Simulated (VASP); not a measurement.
Here is a VASP 6.6.1 calculation.

The input INCAR:

```
SYSTEM = Bi2Te2O
PREC = Accurate ; ENCUT = 520
EDIFF = 1E-6 ; ISMEAR = 0
SIGMA = 0.02 ; LREAL = .False.
LASPH = .True. ; NELM = 60
ALGO = Normal ; ISIF = 2
LWAVE = .False. ; LCHARG = .True.
GGA = PE ; LELF = .True.
LVHAR = .True. ; NBANDS = 59
```

Contents of KPOINTS:

```
Automatic mesh
0
Gamma
  8 8 4
  0 0 0
```

POSCAR

```
Bi2Te2O
1.0
    4.2222286657      0.0000000000      0.0000000000
    0.0000000000      4.2222286657      0.0000000000
    0.0000000000      0.0000000000     16.4248238078
Bi Te O
4 4 2
Direct
    0.0000000000      0.5000000000      0.6479761562
    0.5000000000      0.0000000000      0.9276165941
    0.0000000000      0.5000000000      0.0723834059
    0.5000000000      0.0000000000      0.3520238438
    0.0000000000      0.5000000000      0.8242175812
    0.5000000000      0.0000000000      0.5928015668
    0.5000000000      0.0000000000      0.1757824188
    0.0000000000      0.5000000000      0.4071984332
    0.5000000000      0.5000000000      0.0000000000
    0.0000000000      0.0000000000      0.0000000000
```

Potentials or basis: VASP PAW PBE potentials, release 64 (Bi_d, Te, O).

Launch:

```console
$ cat potpaw_PBE.64/Bi_d/POTCAR potpaw_PBE.64/Te/POTCAR potpaw_PBE.64/O/POTCAR > POTCAR
$ mpirun -np 1 vasp_std > vasp.out
```

Q: Predict the pressure.

A: 0.0 GPa.

Q: Estimate the band gap on the k mesh.

A: 0.49 eV (least direct gap 0.75 eV).

Q: Predict the largest force.

A: 0.025 eV/Å.

Forces on the atoms (eV/Å):
```
Bi   0.000  0.000 -0.007
Bi   0.000  0.000 -0.025
Bi   0.000  0.000  0.025
Bi   0.000  0.000  0.007
Te   0.000  0.000  0.005
Te   0.000  0.000  0.004
Te   0.000  0.000 -0.005
Te   0.000  0.000 -0.004
O    0.000  0.000  0.000
O    0.000  0.000  0.000
```

Caveat: spin-orbit coupling is left out, which moves the levels of the heavy elements; this functional lacks dispersion, which binds layers or chains, so the pressure and a relaxed spacing across them are unreliable. A k mesh can miss the band edges.

Run time: the PBE single point behind this (10 atoms in its input) needed 19 min (wall time) on one MPI rank of Intel Xeon (Emerald Rapids). The host was shared, so the time is rough.
